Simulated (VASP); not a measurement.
# BP (NiAs type) (P6_3/mmc) in VASP: relaxation of cell and atoms with r2SCAN

Aim: the relaxation of cell and atoms of BP (NiAs type) with r2SCAN.

All numbers are computed with VASP 6.6.1; they aren't measurements. Logs are shortened: lines on timing, memory, paths and dates and some standing lists are left out, and cuts for length are marked.

### 1 The cell of the first run

It takes space group P6_3/mmc (No. 194, hexagonal). Conventional cell: a = 2.900 Å, b = 2.900 Å, c = 4.900 Å, α = 90.00°, β = 90.00°, γ = 120.00°. B (site symmetry -3m) has 6 P at 2.07 Å and 2 B at 2.45 Å within 2.7 Å. Within 2.7 Å of P (site symmetry -6m2) lie 6 B at 2.07 Å.

### 2 Relaxation of cell and atoms, r2SCAN, target pressure 60 GPa, at which the enthalpy is minimised

Input file POSCAR:

```
BP
1.0
    2.9000000000      0.0000000000      0.0000000000
   -1.4500000000      2.5114736710      0.0000000000
    0.0000000000      0.0000000000      4.9000000000
B P
2 2
Direct
    0.0000000000      0.0000000000      0.0000000000
    0.0000000000      0.0000000000      0.5000000000
    0.3333333333      0.6666666667      0.2500000000
    0.6666666667      0.3333333333      0.7500000000
```

Input file INCAR.step1:

```
SYSTEM = BP
ALGO = Normal
EDIFF = 1E-4
ENCUT = 600
GGA = PE
ISMEAR = 0
LASPH = .True.
LCHARG = .False.
LREAL = .False.
LWAVE = .True.
NELM = 80
PREC = Accurate
SIGMA = 0.1
```

Input file INCAR.step2:

```
SYSTEM = BP
ALGO = Normal
EDIFF = 1E-6
EDIFFG = -0.003
ENCUT = 600
IBRION = 2
ISIF = 3
ISMEAR = 0
ISTART = 1
LASPH = .True.
LCHARG = .False.
LMIXTAU = .True.
LREAL = .False.
LWAVE = .False.
METAGGA = R2SCAN
NELM = 80
NSW = 80
PREC = Accurate
PSTRESS = 600.0
SIGMA = 0.1
```

Input file KPOINTS:

```
k-points
0
Gamma
  18 18 10
  0 0 0
```

Potentials or basis: VASP PAW PBE potentials, release 64 (B, P).

Launch:

```sh
$ cat potpaw_PBE.64/B/POTCAR potpaw_PBE.64/P/POTCAR > POTCAR
$ cp INCAR.step1 INCAR
$ mpirun -np 1 vasp_std > vasp.out
$ cp INCAR.step2 INCAR
$ mpirun -np 1 vasp_std > vasp.out
```

OUTCAR:

```text
SYSTEM = BP
   EDIFF = 1E-6
   EDIFFG = -0.003
   ENCUT = 600
   IBRION = 2
   ISIF = 3
   ISMEAR = 0
   ISTART = 1
   LASPH = .True.
   LREAL = .False.
   METAGGA = R2SCAN
   NELM = 80
   NSW = 80
   PREC = Accurate
   PSTRESS = 600.0

 ion  position               nearest neighbor table
   1  0.000  0.000  0.000-   3 2.07   4 2.07   4 2.07   3 2.07   4 2.07   3 2.07
   2  0.000  0.000  0.500-   3 2.07   4 2.07   4 2.07   3 2.07   4 2.07   3 2.07
   3  0.333  0.667  0.250-   1 2.07   2 2.07   1 2.07   2 2.07   1 2.07   2 2.07
   4  0.667  0.333  0.750-   1 2.07   2 2.07   1 2.07   2 2.07   1 2.07   2 2.07

  LATTYP: Found a hexagonal cell.
 ALAT       =     2.9000000000
 C/A-ratio  =     1.6896551724

  Lattice vectors:

 A1 = (   2.9000000000,   0.0000000000,   0.0000000000)
 A2 = (  -1.4500000000,   2.5114736710,   0.0000000000)
 A3 = (   0.0000000000,   0.0000000000,   4.9000000000)

Analysis of symmetry for initial positions (statically):
=====================================================================
 Subroutine PRICEL returns:
 Original cell was already a primitive cell.

 Routine SETGRP: Setting up the symmetry group for a
 hexagonal supercell.

 Subroutine GETGRP returns: Found 24 space group operations
 (whereof 12 operations were pure point group operations)
 out of a pool of 24 trial point group operations.

The static configuration has the point symmetry D_3d.
 The point group associated with its full space group is D_6h.

Analysis of symmetry for dynamics (positions and initial velocities):
=====================================================================
 Subroutine PRICEL returns:
 Original cell was already a primitive cell.

 Routine SETGRP: Setting up the symmetry group for a
 hexagonal supercell.

 Subroutine GETGRP returns: Found 24 space group operations
 (whereof 12 operations were pure point group operations)
 out of a pool of 24 trial point group operations.

The dynamic configuration has the point symmetry D_3d.
 The point group associated with its full space group is D_6h.

 Subroutine INISYM returns: Found 24 space group operations
 (whereof 12 operations are pure point group operations),
 and found     1 'primitive' translations

----------------------------------------------------------------------------------------

                                     Primitive cell

  volume of cell :      35.6880

  direct lattice vectors                    reciprocal lattice vectors
     2.900000000  0.000000000  0.000000000     0.344827586  0.199086300  0.000000000
    -1.450000000  2.511473671  0.000000000     0.000000000  0.398172599  0.000000000
     0.000000000  0.000000000  4.900000000     0.000000000  0.000000000  0.204081633

  length of vectors
     2.900000000  2.900000000  4.900000000     0.398172599  0.398172599  0.204081633

  position of ions in fractional coordinates (direct lattice)
     0.000000000  0.000000000  0.000000000
     0.000000000  0.000000000  0.500000000
     0.333333333  0.666666667  0.250000000
     0.666666667  0.333333333  0.750000000

  ion indices of the primitive-cell ions
   primitive index   ion index
                 1           1
                 2           2
                 3           3
                 4           4

----------------------------------------------------------------------------------------

 KPOINTS: k-points

Automatic generation of k-mesh.
 Grid dimensions read from file:
 generate k-points for:   18   18   10

 Generating k-lattice:

  Cartesian coordinates                     Fractional coordinates (reciprocal lattice)
     0.019157088  0.011060350  0.000000000     0.055555556  0.000000000  0.000000000
     0.000000000  0.022120700  0.000000000     0.000000000  0.055555556  0.000000000
     0.000000000  0.000000000  0.020408163     0.000000000  0.000000000  0.100000000

  Length of vectors
     0.022120700  0.022120700  0.020408163

  Shift w.r.t. Gamma in fractional coordinates (k-lattice)
     0.000000000  0.000000000  0.000000000

 Subroutine IBZKPT returns following result:
 ===========================================

 Found    222 irreducible k-points:

 Following reciprocal coordinates:
            Coordinates               Weight
  0.000000  0.000000  0.000000      1.000000
  0.055556  0.000000  0.000000      6.000000
  0.111111  0.000000  0.000000      6.000000
  0.166667  0.000000  0.000000      6.000000
  0.222222 -0.000000  0.000000      6.000000
  0.277778 -0.000000  0.000000      6.000000
[... 16 lines left out ...]
  0.333333  0.111111  0.000000     12.000000
  0.388889  0.111111  0.000000     12.000000
 [... further k-points ...]
   k-points           NKPTS =    222   k-points in BZ     NKDIM =    222   number of bands    NBANDS=     12
   number of dos      NEDOS =    301   number of ions     NIONS =      4
   total plane-waves  NPLWV =  23040
   dimension x,y,z NGX =    24 NGY =   24 NGZ =   40
   dimension x,y,z NGXF=    48 NGYF=   48 NGZF=   80
   ions per type =               2   2
   NGX,Y,Z   is equivalent  to a cutoff of  13.76, 13.76, 13.57 a.u.
   NGXF,Y,Z  is equivalent  to a cutoff of  27.52, 27.52, 27.14 a.u.
 SYSTEM =  BP
   PREC   = accura    normal or accurate (medium, high low for compatibility)
   ISTART =      1    job   : 0-new  1-cont  2-samecut
   ICHARG =      0    charge: 1-file 2-atom 10-const
   ISPIN  =      1    spin polarized calculation?
   LNONCOLLINEAR =      F non collinear calculations
   LSORBIT =      F    spin-orbit coupling
   LASPH  =      T    aspherical Exc in radial PAW
   ENCUT  =  600.0 eV  44.10 Ry    6.64 a.u.   5.79  5.79  9.79*2*pi/ulx,y,z
   NELM   =     80;   NELMIN=  2; NELMDL=  0     # of ELM steps
   EDIFF  = 0.1E-05   stopping-criterion for ELM
   LREAL  =      F    real-space projection
   EDIFFG = -.3E-02   stopping-criterion for IOM
   NSW    =     80    number of steps for IOM
   IBRION =      2    ionic relax: 0-MD 1-quasi-New 2-CG
   NFREE  =      1    steps in history (QN), initial steepest desc. (CG)
   ISIF   =      3    stress and relaxation
   ISYM   =      2    0-nonsym 1-usesym 2-fastsym
   POTIM  = 0.5000    time-step for ionic-motion
   TEBEG  =    0.0;   TEEND  =   0.0 temperature during run
   PSTRESS=  600.0 pullay stress
   NELECT =      16.0000    total number of electrons
   NUPDOWN=      -1.0000    fix difference up-down
   EMIN   =  10.00;   EMAX   =-10.00  energy-range for DOS
   EFERMI =   0.00;   METHOD = LEGACY
   ISMEAR =     0;   SIGMA  =   0.10  broadening in eV -4-tet -1-fermi 0-gaus
   EFERMI_NEDOS =   21; number of points for ismear=-14 and -15
   IALGO  =     38    algorithm
   IMIX   =      4    mixing-type and parameters
     AMIX     =   0.40;   BMIX     =  1.00
     AMIX_MAG =   1.60;   BMIX_MAG =  1.00
  volume/ion in A,a.u.               =       8.92        60.21
  Fermi-wavevector in a.u.,A,eV,Ry     =   1.252970  2.367770 21.360238  1.569933
  Thomas-Fermi vector in A             =   2.386845
   LORBIT       =      0    0 simple, 1 ext, 2 COOP (PROOUT), +10 PAW based schemes
   METAGGA = R2SCAN    functional components
   LHFCALC =     F    Hartree Fock is set to
   AEXX    =    0.0000 exact exchange contribution
   IVDW    =     0    specifies the selected vdW correction
   LEPSILON=     F    determine dielectric tensor
   LRPA    =     F    only Hartree local field effects (RPA)
 conjugate gradient relaxation of ions
 non-spin polarized calculation
 Gauss-broadening in eV      SIGMA  =   0.10
  energy-cutoff  :      600.00
  volume of cell :       35.69
 maximum number of plane-waves:      1206
 NGX is ok and might be reduce to    24

--------------------------------------- Ionic step        1  -------------------------------------------

 number of electron      15.9999999 magnetization

 Free energy of the ion-electron system (eV)
  ---------------------------------------------------
  ext. energy  EPLUGINS =         0.00000000
  ---------------------------------------------------
  free energy    TOTEN  =       -28.73490352 eV

  energy without entropy =      -28.73016745  energy(sigma->0) =      -28.73253549

------------------------ aborting loop because EDIFF is reached ----------------------------------------

  FORCE on cell =-STRESS in cart. coord.  units (eV):
  Direction    XX          YY          ZZ          XY          YZ          ZX
  --------------------------------------------------------------------------------------
  -------------------------------------------------------------------------------------
  Total        6.8962448      6.8962448      6.0026107     -0.0000000      0.0000000     -0.0000000
  in kB      309.5997092    309.5997092    269.4809413     -0.0000000      0.0000000     -0.0000000
  external PRESSURE =    -303.7732134 kB  Pullay stress =     600.0000000 kB
[... 99 lines left out ...]
  FREE ENERGIE OF THE ION-ELECTRON SYSTEM (eV)
  ---------------------------------------------------
  free  energy   TOTEN  =       -27.8862087263 eV

  energy  without entropy=      -27.8819451887  energy(sigma->0) =      -27.88407696

  enthalpy is  TOTEN    =       -15.7066763755 eV   P V=       12.1795323508

[... ionic steps 4 to 7 ...]

--------------------------------------- Ionic step        8  -------------------------------------------

 number of electron      16.0000001 magnetization

------------------------ aborting loop because EDIFF is reached ----------------------------------------

  FORCE on cell =-STRESS in cart. coord.  units (eV):
  Direction    XX          YY          ZZ          XY          YZ          ZX
  --------------------------------------------------------------------------------------
  -------------------------------------------------------------------------------------
  Total       12.2407796     12.2407796     12.2306000      0.0000000      0.0000000      0.0000000
  in kB      606.5551571    606.5551571    606.0507370      0.0000000      0.0000000      0.0000000
  external PRESSURE =       6.3870171 kB  Pullay stress =     600.0000000 kB
[... 65 lines left out ...]
  enthalpy is  TOTEN    =       -15.7095177663 eV   P V=       12.1707271949

--------------------------------------- Ionic step       10  -------------------------------------------

 number of electron      16.0000001 magnetization

 Free energy of the ion-electron system (eV)
  ---------------------------------------------------
  ext. energy  EPLUGINS =         0.00000000
  ---------------------------------------------------
  free energy    TOTEN  =       -27.83946534 eV

  energy without entropy =      -27.83566245  energy(sigma->0) =      -27.83756389

 E-fermi :  13.3081     XC(G=0): -13.7463

 val. band max:       13.3041905753   @ k =   0.4444   0.0556   0.5000
 cond. band min:      13.3090179774   @ k =   0.2222   0.0556   0.1000
 fundamental gap:      0.0048274021
 Fermi energy:        13.3081118667

 k-point     1 :       0.0000    0.0000    0.0000
  band No.  band energies     occupation
      1      -7.5684      2.00000
      2      -2.1335      2.00000
      3      -0.2714      2.00000
      4      11.5392      2.00000
      5      11.5392      2.00000
      6      13.6832      0.00000
      7      14.8348      0.00000
      8      14.8348      0.00000
      9      16.5246      0.00000
     10      16.5246      0.00000
     11      19.6564      0.00000
     12      20.2462      0.00000
[... 331 lines left out ...]
 k-point    24 :       0.3889    0.1111    0.0000
  band No.  band energies     occupation
      1      -2.7994      2.00000
      2      -0.3687      2.00000
      3       2.6094      2.00000
      4       3.9055      2.00000
      5       5.1181      2.00000
      6       6.7179      2.00000
      7       6.9934      2.00000
      8      11.8192      2.00000
      9      12.6279      2.00000
     10      15.7160      0.00000
     11      17.7354      0.00000
     12      19.3274      0.00000

 [... further k-points ...]

------------------------ aborting loop because EDIFF is reached ----------------------------------------

  FORCE on cell =-STRESS in cart. coord.  units (eV):
  Direction    XX          YY          ZZ          XY          YZ          ZX
  --------------------------------------------------------------------------------------
  -------------------------------------------------------------------------------------
  Total       12.1328346     12.1328346     12.1232782      0.0000000      0.0000000      0.0000000
  in kB      600.1637064    600.1637064    599.6909853      0.0000000      0.0000000      0.0000000
  external PRESSURE =       0.0061327 kB  Pullay stress =     600.0000000 kB
[... 19 lines left out ...]
  FREE ENERGIE OF THE ION-ELECTRON SYSTEM (eV)
  ---------------------------------------------------
  free  energy   TOTEN  =       -27.8394653432 eV

  energy  without entropy=      -27.8356624460  energy(sigma->0) =      -27.83756389

  enthalpy is  TOTEN    =       -15.7099401859 eV   P V=       12.1295251573

 reached required accuracy - stopping structural energy minimisation
```

It took 27 min on 1 thread of Intel Xeon 8259CL, shared host; peak memory 0.26 GiB.

What came out:

| Property | Result |
| --- | --- |
| Free energy | -27.8395 eV |
| Relaxed volume | 8.10 Å³/atom |
| Relaxed cell | a = 2.825 Å, b = 2.825 Å, c = 4.687 Å, α = 90.00°, β = 90.00°, γ = 120.00° |
| Space group after relaxing (to 0.1 Å) | P6_3/mmc (No. 194) |
| Energy change on relaxing (the run minimises the enthalpy) | +223.9 meV/atom |
| Ionic steps | 10 |
| Pressure after relaxing | 60.0 GPa |
| Band gap on the k mesh | zero (bands 8 and 9 overlap by 7.24 eV) |

The path:
```
step  energy change (eV)  largest force (eV/Å)  pressure (GPa)  volume (Å³)
   1              0.0000                0.0000           29.62        35.69
   2              3.6502                0.0000          133.49        27.64
   3              0.8487                0.0000           58.41        32.52
   4              0.8981                0.0000           59.90        32.39
   5              0.9221                0.0000           60.61        32.32
   6              0.9189                0.0000           60.63        32.33
   7              0.9170                0.0000           60.64        32.33
   8              0.9166                0.0000           60.64        32.33
   9              0.8547                0.0000           58.78        32.50
  10              0.8954                0.0000           60.00        32.39
```

Final structure:
```
B P
1.0
     2.82468    0.00000    0.00000
    -1.41234    2.44624    0.00000
     0.00000    0.00000    4.68743
B P
2 2
Cartesian
  2.8247 0.0000 0.0000
  2.8247 0.0000 2.3437
  0.0000 1.6308 1.1719
  1.4123 0.8154 3.5156
```

Caveat: the cell is relaxed towards a set pressure, so the run minimises the enthalpy, not the energy; the PAW data sets were made with another functional, which shifts forces and pressure a little.
